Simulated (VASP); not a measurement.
A run of VASP 6.6.1 is set up as follows.

Contents of INCAR:

```
PREC = Accurate
ENCUT = 520
EDIFF = 1E-6
ISMEAR = -1
SIGMA = 0.08
LREAL = False
LASPH = True
NELM = 80
ALGO = Normal
ISIF = 2
LWAVE = False
LCHARG = True
GGA = CA
LELF = True
LVHAR = True
NBANDS = 23
```

KPOINTS

```
Automatic mesh
0
Gamma
  4 5 5
```

File POSCAR:

```
CsO
1.0
   -2.1610000000      3.2150000000      3.7585000000
    2.1610000000     -3.2150000000      3.7585000000
    2.1610000000      3.2150000000     -3.7585000000
Cs O
2 2
Direct
    0.7498029438      0.7442236668     -0.0107886082
    0.2519091882      0.2565063203      0.0110798693
    0.5968065739     -0.0272264206      0.5929256369
    0.3889706954      0.0211625397      0.4046549858
```

Potentials or basis: VASP PAW LDA potentials, release 64 (Cs_sv, O).

The run is started by

```console
$ cat potpaw_LDA.64/Cs_sv/POTCAR potpaw_LDA.64/O/POTCAR > POTCAR
$ mpirun -np 1 vasp_std > vasp.out
```

**Question.** Estimate the largest force.

**Answer.** 0.994 eV/Å.

**Question.** What does it give for the pressure?

**Answer.** -2.0 GPa.

Forces in eV/Å, atoms in the order of the input:
```
Cs   0.090  0.020 -0.281
Cs  -0.095 -0.063  0.188
O    0.161  0.980  0.046
O   -0.156 -0.937  0.046
```

Timing: the LDA single point behind this (4 atoms in its input) took 86 s (wall time) on one MPI rank of AMD EPYC 9R45 (Zen 5). The host was shared with other jobs, which can slow a run.
